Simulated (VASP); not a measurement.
Li3H2: single point with PBE

The system is Li3H2.

```
CELL_PARAMETERS angstrom
5.00120 0.00000 0.00000
-2.50060 4.33116 0.00000
0.00000 0.00000 5.18701
ATOMIC_POSITIONS crystal
Li 0.50000 0.00000 0.00000
Li 0.00000 0.50000 0.00000
Li 0.50000 0.50000 0.00000
Li 0.50000 0.00000 0.50000
Li 0.00000 0.50000 0.50000
Li 0.50000 0.50000 0.50000
H 0.00000 0.00000 0.25000
H 0.00000 0.00000 0.75000
H 0.33333 0.66667 0.25000
H 0.66667 0.33333 0.75000
```

The cell was generated, and may not be a known phase.

```
Program             : VASP 6.6.1
Task                : single point
Functional          : PBE
Potentials or basis : VASP PAW PBE potentials, release 64 (Li_sv, H)
Cutoff              : 750 eV
k mesh              : 4 × 4 × 3
Occupations         : gaussian, width 0.2 eV
Spin                : no spin polarisation
```

```yaml
Pressure: 0.3 GPa
Band_gap_on_the_k_mesh: zero (bands 11 and 12 overlap by 1.98 eV)
```

Stress tensor (GPa, compression positive):
```
0.23 0.00 0.00
0.00 0.23 0.00
0.00 0.00 0.58
```

Levels at points of the mesh, in eV from the Fermi level:
```csv
k point,band 6,band 7,band 8,band 9,band 10,band 11,band 12,band 13,band 14,band 15
"(0.00, 0.00, 0.00)",-46.86,-6.37,-5.49,-2.26,-1.79,1.33,1.33,1.42,2.15,2.99
"(0.50, 0.00, 0.00)",-46.86,-5.52,-5.44,-4.07,-1.40,-0.26,0.87,1.10,2.67,3.20
```

Run time: 29 s on 1 thread of Intel(R) Xeon(R) Processor (Emerald Rapids) (shared host), peak memory 0.32 GiB.

Caveat: the k points lie up to 0.40 Å⁻¹ apart, too coarse for converged energies and pressures of a metal.
